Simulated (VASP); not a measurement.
Set up this calculation in VASP 6.6.1, as the native input.

* Task: single point
* Functional: PBE
* Potentials or basis: VASP PAW PBE potentials, release 64 (Ho_3, Al, Br), 4f in core
* Cutoff: 500 eV
* k mesh: 12 × 12 × 12
* Occupations: gaussian, width 0.1 eV
* Spin: no spin polarisation
* Dipole correction: no
* Further INCAR settings: ALGO = Normal; EDIFF = 1e-06; NBANDS = 20

The structure of HoAl3Br lies in POSCAR:

```
HoAl3Br
1.0
    2.9607162277      1.7093703111      5.0485187848
   -2.9607162277      1.7093703111      5.0485187848
    0.0000000000     -3.4187406222      5.0485187848
Ho Al Br
1 3 1
Direct
    0.5000000000      0.5000000000      0.5000000000
    0.0000000000      0.0000000000      0.5000000000
    0.5000000000      0.0000000000      0.0000000000
    0.0000000000      0.5000000000      0.0000000000
    0.0000000000      0.0000000000      0.0000000000
```

The cell was generated, and may not be a known phase.

The input as run:

INCAR

```
ALGO = Normal ; EDIFF = 1E-6
ENCUT = 500 ; GGA = PE
GGA_COMPAT = F ; ISIF = 2
ISMEAR = 0 ; LASPH = T
LCHARG = F ; LMAXMIX = 6
LREAL = F ; LWAVE = F
NBANDS = 20 ; NELM = 200
PREC = Accurate ; SIGMA = 0.1
```

KPOINTS

```
k-points
0
Gamma
  12 12 12
```

Potentials or basis: VASP PAW PBE potentials, release 64 (Ho_3, Al, Br), 4f in core.

Launch:

```sh
$ cat potpaw_PBE.64/Ho_3/POTCAR potpaw_PBE.64/Al/POTCAR potpaw_PBE.64/Br/POTCAR > POTCAR
$ mpirun -np 1 vasp_std > vasp.out
```

It gave:

```json
{
  "Pressure": "0.1 GPa",
  "Band gap on the k mesh": "zero (an odd number of electrons rules out a gap without spin polarisation)"
}
```

Caveat: spin-orbit coupling is left out, which moves the levels of the heavy elements; the 4f electrons are frozen in the core, so they carry no moment and show no levels; the run has no spin polarisation.

It took 5.9 min on 1 thread of Intel(R) Xeon(R) 6975P-C (Granite Rapids), with other jobs on the host, peak memory 0.76 GiB.
